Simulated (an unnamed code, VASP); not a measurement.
## BP: VASP beside the unnamed code

File INCAR:

```
PREC = Accurate ; ENCUT = 420
EDIFF = 1E-6 ; ISMEAR = 0
SIGMA = 0.02 ; LREAL = F
LASPH = T ; NELM = 120
ALGO = Normal ; ISIF = 2
LWAVE = F ; LCHARG = F
LDIPOL = T ; IDIPOL = 3
DIPOL = 0.5 0.5 0.500 ; GGA = PE
NBANDS = 11 ; GGA_COMPAT = F
NELMDL = -8
```

File KPOINTS:

```
Automatic mesh
0
Gamma
  12 12 1
```

File POSCAR:

```
BP
1.0
    3.0970000000      0.0000000000      0.0000000000
   -1.5485000000      2.6820806755      0.0000000000
    0.0000000000      0.0000000000     28.0000000000
B P
1 1
Direct
    0.3333333333      0.6666666667      0.5127500000
    0.6666666667      0.3333333333      0.4872500000
```

Input for the unnamed code:

```yaml
crystal:
  lattice:
    - [3.097, 0.0, 0.0]
    - [-1.5485, 2.6820806755, 0.0]
    - [0.0, 0.0, 28.0]
  atoms:
    - { symbol: B, position: [0.3333333333, 0.6666666667, 0.51275] }
    - { symbol: P, position: [0.6666666667, 0.3333333333, 0.48725] }
  periodic: [true, true, false]
basis:
  ecutwfc: 420
kpoints:
  mp_grid: { grid: [12, 12, 1] }
hamiltonian:
  xc: pbe
scf:
  occupations: { method: gaussian, width: 0.02 }
output:
  forces: true
  stress: true
  eigenvalues: true
```

Alike in both runs: task single point; functional PBE; k mesh 12 × 12 × 1; occupations gaussian, width 0.02 eV; no spin polarisation.

|  | VASP | unnamed code |
| --- | --- | --- |
| version | VASP 6.6.1 | unnamed code |
| potentials or method | VASP PAW PBE potentials, release 64 (B, P) | scalar-relativistic, plane waves, PAW |
| plane-wave cutoff (eV) | 420 | 420 |
| valence electrons in the cell | 8 | 8 |

VASP gave:

```
gap on the k mesh at the Fermi level (eV) : 0.45
least direct gap on the mesh (eV)         : 1.34
rms of the force components (eV/Å)        : 1.955
```

Q: Estimate the unnamed code's values.

A: gap on the k mesh at the Fermi level (eV): 0.47; least direct gap on the mesh (eV): 1.36; rms of the force components (eV/Å): 1.949.

Atom by atom the forces differ by 0.007 eV/Å (rms over components).

How long it took:

|  | VASP | unnamed code |
| --- | --- | --- |
| wall time | not given | 3.5 s |
| run on | 1 core | 1 thread |
| processor | Intel Xeon 8259CL | AMD EPYC 7R43 (Zen 3) |
| launch command | `mpirun -np 1 vasp_std > vasp.out` | `dft run input.yaml --threads 1 --pin off --max-ram 3072MiB --backend cpu --events-out ev --progress --plain --runs-dir out` |

Each run was timed once on a shared host, so it is rough. A run may also have computed things that aren't shown. The unnamed code was a development build. These times show the scale of the cost.
